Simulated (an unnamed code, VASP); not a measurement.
# PtSe: VASP beside the unnamed code

Contents of INCAR:

```
PREC     = Accurate       # precision mode
ENCUT    = 600            # plane-wave cutoff, eV
EDIFF    = 1E-7           # SCF threshold, eV
ISMEAR   = -1             # smearing method
SIGMA    = 0.05           # smearing width, eV
LREAL    = False          # projectors in reciprocal space
LASPH    = True           # aspherical terms in the spheres
NELM     = 60             # most SCF steps
ALGO     = Normal         # electronic algorithm
ISIF     = 3              # what is computed and relaxed
LWAVE    = False          # write WAVECAR
LCHARG   = False          # write CHGCAR
IBRION   = 2              # ionic algorithm
NSW      = 60             # ionic steps
EDIFFG   = -0.01          # ionic threshold
```

Contents of KPOINTS:

```
regular mesh
0
Gamma
  8 8 7
```

File POSCAR:

```
PtSe
1.0
    3.7018703300      0.0000000000      0.0000000000
   -1.8509351600      3.2059137500      0.0000000000
    0.0000000000      0.0000000000      3.6128420300
Pt Se
1 1
Direct
    0.0000000000      0.0000000000      0.0000000000
    0.6666666667      0.3333333333      0.5000000000
```

File input.yaml:

```yaml
crystal:
  lattice:
    - [3.70187033, 0.0, 0.0]
    - [-1.85093516, 3.20591375, 0.0]
    - [0.0, 0.0, 3.61284203]
  atoms:
    - { symbol: Pt, position: [0.0, 0.0, 0.0] }
    - { symbol: Se, position: [0.6666666667, 0.3333333333, 0.5] }
hamiltonian:
  xc: lda
  pseudopotentials: { kind: paw }
kpoints:
  mp_grid: { grid: [8, 8, 7] }
scf:
  occupations: { method: fermi_dirac, width: 0.05 }
output:
  forces: true
  stress: true
  eigenvalues: true
relax:
  f_tol: 0.01
  max_steps: 40
  cell: { stress_tol: 0.05 }
```

Alike in both runs: task relaxation of cell and atoms; functional LDA; k mesh 8 × 8 × 7; occupations fermi-dirac, width 0.05 eV; no spin polarisation.

|  | VASP | unnamed code |
| --- | --- | --- |
| version | VASP 6.6.1 | unnamed code |
| potentials or method | VASP PAW LDA potentials, release 64 (Pt, Se) | unnamed-code PAW |
| plane-wave cutoff (eV) | 600 | 420 |
| valence electrons in the cell | 16 | 34 |

The unnamed code gave:

- gap on the k mesh at the Fermi level, each at its own relaxed structure (eV): none
- relaxed volume (Å³/atom): 18.07
- relaxed cell length with the largest relative difference (Å): 3.097

Estimate VASP's values.

gap on the k mesh at the Fermi level, each at its own relaxed structure (eV): none; relaxed volume (Å³/atom): 18.13; relaxed cell length with the largest relative difference (Å): 3.102.

LDA's correlation is that of Perdew and Zunger in VASP and of Perdew and Wang (1992) in the unnamed code. A gap of «none» marks a metal or a gap that the smearing closes. VASP's potentials hold 16 valence electrons a cell and the unnamed code's 34, so a difference there can come from the potentials and not from the codes.

Neither program's run includes spin-orbit coupling. Noted on VASP's run: the volume moved by over 15 %. Noted on the unnamed code's run: the volume moved by over 15 %; the plane-wave basis is chosen anew once the cell has moved, so the energies of steps on either side of that aren't comparable.

Time and hardware:

|  | VASP | unnamed code |
| --- | --- | --- |
| wall time | not given | 19 s |
| run on | 1 core | 2 threads |
| processor | Intel Xeon Platinum 8488C (Sapphire Rapids) | Arm Neoverse V1 |
| launch command | `mpirun -np 1 vasp_std > vasp.out` | `dft run input.yaml --threads 2 --pin off --max-ram 5632MiB --backend cpu --events-out ev --progress --plain --runs-dir out` |

Each run was timed once on a host shared with other jobs, which can slow it. The unnamed code's time covers its whole relaxation, of 9 steps. The unnamed code was a development build. These times show the scale of the cost.
